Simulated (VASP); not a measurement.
# As in VASP: further runs

Runs on As. Level: PBEsol. Tasks: single point.

All numbers are computed with VASP 6.6.1; they aren't measurements. Logs are shortened: lines on timing, memory, paths and dates and some standing lists are left out, and cuts for length are marked.

**1. The cell of the first run**

The cell holds a sheet with vacuum, 2 atoms: a = 3.544 Å, b = 3.544 Å, c = 26.600 Å, α = 90.00°, β = 90.00°, γ = 120.00°.

**2. Single point, PBEsol**

INCAR

```
SYSTEM = As
ALGO = Normal
DIPOL = 0.5 0.5 0.289
EDIFF = 1E-6
ENCUT = 400
GGA = PS
GGA_COMPAT = .FALSE.
IDIPOL = 3
ISIF = 2
ISMEAR = 0
LASPH = .TRUE.
LCHARG = .FALSE.
LDIPOL = .TRUE.
LREAL = .FALSE.
LWAVE = .FALSE.
NBANDS = 22
NELM = 120
NELMDL = -8
PREC = Accurate
SIGMA = 0.03
```

KPOINTS

```
k-points
0
G
  12 12 1
  0 0 0
```

POSCAR

```
As
1.0
    3.5441020052      0.0000000000      0.0000000000
   -1.7720510026      3.0692823701      0.0000000000
    0.0000000000      0.0000000000     26.6000000028
As
2
Direct
    0.3333333333      0.6666666667      0.2633536696
    0.6666666667      0.3333333333      0.3155936987
```

Potentials or basis: VASP PAW PBE potentials, release 64 (As_d).

Launch:

```sh
> cat potpaw_PBE.64/As_d/POTCAR > POTCAR
> mpirun -np 1 vasp_std > vasp.out
```

OUTCAR:

```text
SYSTEM = As
   EDIFF = 1E-6
   ENCUT = 400
   GGA = PS
   ISIF = 2
   ISMEAR = 0
   LASPH = .TRUE.
   LREAL = .FALSE.
   NELM = 120
   NELMDL = -8
   PREC = Accurate

 ion  position               nearest neighbor table
   1  0.333  0.667  0.263-   2 2.47   2 2.47   2 2.47
   2  0.667  0.333  0.316-   1 2.47   1 2.47   1 2.47

  LATTYP: Found a hexagonal cell.
 ALAT       =     3.5441020052
 C/A-ratio  =     7.5054273166

  Lattice vectors:

 A1 = (   3.5441020052,   0.0000000000,   0.0000000000)
 A2 = (  -1.7720510026,   3.0692823701,   0.0000000000)
 A3 = (   0.0000000000,   0.0000000000,  26.6000000028)

Analysis of symmetry for initial positions (statically):
=====================================================================
 Subroutine PRICEL returns:
 Original cell was already a primitive cell.

 Routine SETGRP: Setting up the symmetry group for a
 hexagonal supercell.

 Subroutine GETGRP returns: Found 12 space group operations
 (whereof  6 operations were pure point group operations)
 out of a pool of 24 trial point group operations.

The static configuration has the point symmetry C_3v.
 The point group associated with its full space group is D_3d.

Analysis of symmetry for dynamics (positions and initial velocities):
=====================================================================
 Subroutine PRICEL returns:
 Original cell was already a primitive cell.

 Routine SETGRP: Setting up the symmetry group for a
 hexagonal supercell.

 Subroutine GETGRP returns: Found 12 space group operations
 (whereof  6 operations were pure point group operations)
 out of a pool of 24 trial point group operations.

The dynamic configuration has the point symmetry C_3v.
 The point group associated with its full space group is D_3d.

 Subroutine INISYM returns: Found 12 space group operations
 (whereof  6 operations are pure point group operations),
 and found     1 'primitive' translations

----------------------------------------------------------------------------------------

                                     Primitive cell

  volume of cell :     289.3508

  direct lattice vectors                    reciprocal lattice vectors
     3.544102005  0.000000000  0.000000000     0.282158922  0.162904529  0.000000000
    -1.772051003  3.069282370  0.000000000     0.000000000  0.325809059  0.000000000
     0.000000000  0.000000000 26.600000003     0.000000000  0.000000000  0.037593985

  length of vectors
     3.544102005  3.544102005 26.600000003     0.325809059  0.325809059  0.037593985

  position of ions in fractional coordinates (direct lattice)
     0.333333333  0.666666667  0.263353670
     0.666666667  0.333333333  0.315593699

  ion indices of the primitive-cell ions
   primitive index   ion index
                 1           1
                 2           2

----------------------------------------------------------------------------------------

 KPOINTS: k-points

Automatic generation of k-mesh.
 Grid dimensions read from file:
 generate k-points for:   12   12    1

 Generating k-lattice:

  Cartesian coordinates                     Fractional coordinates (reciprocal lattice)
     0.023513243  0.013575377  0.000000000     0.083333333  0.000000000  0.000000000
     0.000000000  0.027150755  0.000000000     0.000000000  0.083333333  0.000000000
     0.000000000  0.000000000  0.037593985     0.000000000  0.000000000  1.000000000

  Length of vectors
     0.027150755  0.027150755  0.037593985

  Shift w.r.t. Gamma in fractional coordinates (k-lattice)
     0.000000000  0.000000000  0.000000000

 Subroutine IBZKPT returns following result:
 ===========================================

 Found     19 irreducible k-points:

 Following reciprocal coordinates:
            Coordinates               Weight
  0.000000  0.000000  0.000000      1.000000
  0.083333  0.000000  0.000000      6.000000
  0.166667  0.000000  0.000000      6.000000
  0.250000  0.000000  0.000000      6.000000
  0.333333  0.000000  0.000000      6.000000
  0.416667  0.000000  0.000000      6.000000
[... 11 lines left out ...]
  0.333333  0.250000  0.000000     12.000000
  0.333333  0.333333  0.000000      2.000000
   k-points           NKPTS =     19   k-points in BZ     NKDIM =     19   number of bands    NBANDS=     22
   number of dos      NEDOS =    301   number of ions     NIONS =      2
   total plane-waves  NPLWV = 103680
   dimension x,y,z NGX =    24 NGY =   24 NGZ =  180
   dimension x,y,z NGXF=    48 NGYF=   48 NGZF=  360
   ions per type =               2
   NGX,Y,Z   is equivalent  to a cutoff of  11.26, 11.26, 11.25 a.u.
   NGXF,Y,Z  is equivalent  to a cutoff of  22.52, 22.52, 22.50 a.u.
 SYSTEM =  As
   PREC   = accura    normal or accurate (medium, high low for compatibility)
   ISTART =      0    job   : 0-new  1-cont  2-samecut
   ICHARG =      2    charge: 1-file 2-atom 10-const
   ISPIN  =      1    spin polarized calculation?
   LNONCOLLINEAR =      F non collinear calculations
   LSORBIT =      F    spin-orbit coupling
   LASPH  =      T    aspherical Exc in radial PAW
   ENCUT  =  400.0 eV  29.40 Ry    5.42 a.u.   5.78  5.78 43.38*2*pi/ulx,y,z
   NELM   =    120;   NELMIN=  2; NELMDL= -8     # of ELM steps
   EDIFF  = 0.1E-05   stopping-criterion for ELM
   LREAL  =      F    real-space projection
   EDIFFG = 0.1E-04   stopping-criterion for IOM
   NSW    =      0    number of steps for IOM
   IBRION =     -1    ionic relax: 0-MD 1-quasi-New 2-CG
   NFREE  =      0    steps in history (QN), initial steepest desc. (CG)
   ISIF   =      2    stress and relaxation
   ISYM   =      2    0-nonsym 1-usesym 2-fastsym
   POTIM  = 0.5000    time-step for ionic-motion
   TEBEG  =    0.0;   TEEND  =   0.0 temperature during run
   PSTRESS=    0.0 pullay stress
   NELECT =      30.0000    total number of electrons
   NUPDOWN=      -1.0000    fix difference up-down
   EMIN   =  10.00;   EMAX   =-10.00  energy-range for DOS
   EFERMI =   0.00;   METHOD = LEGACY
   ISMEAR =     0;   SIGMA  =   0.03  broadening in eV -4-tet -1-fermi 0-gaus
   EFERMI_NEDOS =   21; number of points for ismear=-14 and -15
   IALGO  =     38    algorithm
   IMIX   =      4    mixing-type and parameters
     AMIX     =   0.40;   BMIX     =  1.00
     AMIX_MAG =   1.60;   BMIX_MAG =  1.00
  volume/ion in A,a.u.               =     144.68       976.32
  Fermi-wavevector in a.u.,A,eV,Ry     =   0.769084  1.453358  8.047709  0.591490
  Thomas-Fermi vector in A             =   1.869996
   LORBIT       =      0    0 simple, 1 ext, 2 COOP (PROOUT), +10 PAW based schemes
   GGA     = PS    functional components
   LHFCALC =     F    Hartree Fock is set to
   AEXX    =    0.0000 exact exchange contribution
   IVDW    =     0    specifies the selected vdW correction
   LEPSILON=     F    determine dielectric tensor
   LRPA    =     F    only Hartree local field effects (RPA)
 non-spin polarized calculation
 Gauss-broadening in eV      SIGMA  =   0.03
  energy-cutoff  :      400.00
  volume of cell :      289.35
 maximum number of plane-waves:      5284
 NGX is ok and might be reduce to    24

 dipolmoment           0.000000      0.000000     -0.000004 electrons x Angstroem

 number of electron      29.9999981 magnetization

 dipolmoment           0.000000      0.000000      0.000005 electrons x Angstroem

 Free energy of the ion-electron system (eV)
  ---------------------------------------------------
  ext. energy  EPLUGINS =         0.00000000
  ---------------------------------------------------
  free energy    TOTEN  =       -10.05723293 eV

  energy without entropy =      -10.05723293  energy(sigma->0) =      -10.05723293

 E-fermi :  -3.9047     XC(G=0):  -2.1173

 val. band max:       -4.1133951456   @ k =   0.0000   0.0000   0.0000
 cond. band min:      -2.6254667972   @ k =   0.3333   0.0000   0.0000
 fundamental gap:      1.4879283484
 Fermi energy:        -3.9046915045

 k-point     1 :       0.0000    0.0000    0.0000
  band No.  band energies     occupation
      1     -39.2767      2.00000
      2     -39.2767      2.00000
      3     -39.2324      2.00000
      4     -39.2324      2.00000
      5     -39.1832      2.00000
      6     -39.1521      2.00000
[... 14 lines left out ...]
     21       1.3672      0.00000
     22       1.6393      0.00000

 k-point     2 :       0.0833    0.0000    0.0000
  band No.  band energies     occupation
      1     -39.2764      2.00000
      2     -39.2744      2.00000
      3     -39.2319      2.00000
      4     -39.2306      2.00000
      5     -39.1828      2.00000
      6     -39.1533      2.00000
[... 14 lines left out ...]
     21       1.4776      0.00000
     22       1.7541      0.00000

 k-point     3 :       0.1667    0.0000    0.0000
  band No.  band energies     occupation
      1     -39.2757      2.00000
      2     -39.2680      2.00000
      3     -39.2303      2.00000
      4     -39.2257      2.00000
      5     -39.1817      2.00000
      6     -39.1567      2.00000
[... 14 lines left out ...]
     21       1.8054      0.00000
     22       2.0862      0.00000

 k-point     4 :       0.2500    0.0000    0.0000
  band No.  band energies     occupation
      1     -39.2745      2.00000
      2     -39.2587      2.00000
      3     -39.2273      2.00000
      4     -39.2181      2.00000
      5     -39.1800      2.00000
      6     -39.1622      2.00000
[... 14 lines left out ...]
     21       2.3468      0.00000
     22       2.5996      0.00000

 k-point     5 :       0.3333    0.0000    0.0000
  band No.  band energies     occupation
      1     -39.2733      2.00000
      2     -39.2494      2.00000
      3     -39.2211      2.00000
      4     -39.2089      2.00000
      5     -39.1788      2.00000
      6     -39.1694      2.00000
[... 292 lines left out ...]
 k-point    17 :       0.2500    0.2500    0.0000
  band No.  band energies     occupation
      1     -39.2736      2.00000
      2     -39.2303      2.00000
      3     -39.2178      2.00000
      4     -39.1971      2.00000
      5     -39.1854      2.00000
      6     -39.1750      2.00000
[... 14 lines left out ...]
     21       4.0549      0.00000
     22       4.3793      0.00000

 k-point    18 :       0.3333    0.2500    0.0000
  band No.  band energies     occupation
      1     -39.2734      2.00000
      2     -39.2238      2.00000
      3     -39.2104      2.00000
      4     -39.1968      2.00000
      5     -39.1866      2.00000
      6     -39.1761      2.00000
[... 14 lines left out ...]
     21       4.5734      0.00000
     22       5.0820      0.00000

 k-point    19 :       0.3333    0.3333    0.0000
  band No.  band energies     occupation
      1     -39.2735      2.00000
      2     -39.2133      2.00000
      3     -39.2133      2.00000
      4     -39.2036      2.00000
      5     -39.1764      2.00000
      6     -39.1763      2.00000
[... 14 lines left out ...]
     21       4.9647      0.00000
     22       5.6996      0.00000

------------------------ aborting loop because EDIFF is reached ----------------------------------------

 vacuum level on the upper side and lower side of the slab       (xc-potential included)        -0.007        -0.008

  FORCE on cell =-STRESS in cart. coord.  units (eV):
  Direction    XX          YY          ZZ          XY          YZ          ZX
  --------------------------------------------------------------------------------------
  -------------------------------------------------------------------------------------
  Total       -0.0613846     -0.0613846     -0.0471579      0.0000000      0.0000000      0.0000000
  in kB       -0.3398952     -0.3398952     -0.2611204      0.0000000      0.0000000      0.0000000
  external PRESSURE =      -0.3136369 kB  Pullay stress =       0.0000000 kB

 VOLUME and BASIS-vectors are now :
 -----------------------------------------------------------------------------
  energy-cutoff  :      400.00
  volume of cell :      289.35
      direct lattice vectors                 reciprocal lattice vectors
     3.544102005  0.000000000  0.000000000     0.282158922  0.162904529  0.000000000
    -1.772051003  3.069282370  0.000000000     0.000000000  0.325809059  0.000000000
     0.000000000  0.000000000 26.600000003     0.000000000  0.000000000  0.037593985

 POSITION                                       TOTAL-FORCE (eV/Angst)
 -----------------------------------------------------------------------------------
     -0.00000      2.04619      7.00521        -0.000000      0.000000     -0.019017
      1.77205      1.02309      8.39479         0.000000     -0.000000      0.019017
 -----------------------------------------------------------------------------------
    total drift:                               -0.000000      0.000001      0.001383

  FREE ENERGIE OF THE ION-ELECTRON SYSTEM (eV)
  ---------------------------------------------------
  free  energy   TOTEN  =       -10.0572329296 eV

  energy  without entropy=      -10.0572329296  energy(sigma->0) =      -10.05723293

 vacuum level on the upper side and lower side of the slab         1.197         1.196
```

It took 2.4 min on 1 thread of Intel Xeon Platinum 8259CL at 2.50GHz (Skylake/Cascade Lake), shared host; peak memory 0.31 GiB.

What came out:

```
Free energy            : -10.0572 eV
Largest force          : 0.019 eV/Å
Band gap on the k mesh : 1.49 eV (least direct gap 2.09 eV)
```

Forces in eV/Å, atoms in the order of the input:
```
As   0.000  0.000 -0.019
As   0.000  0.000  0.019
```

Caveat: the PAW data sets were made with another functional, which shifts forces and pressure a little.

(Continued in part 2 of 2.)
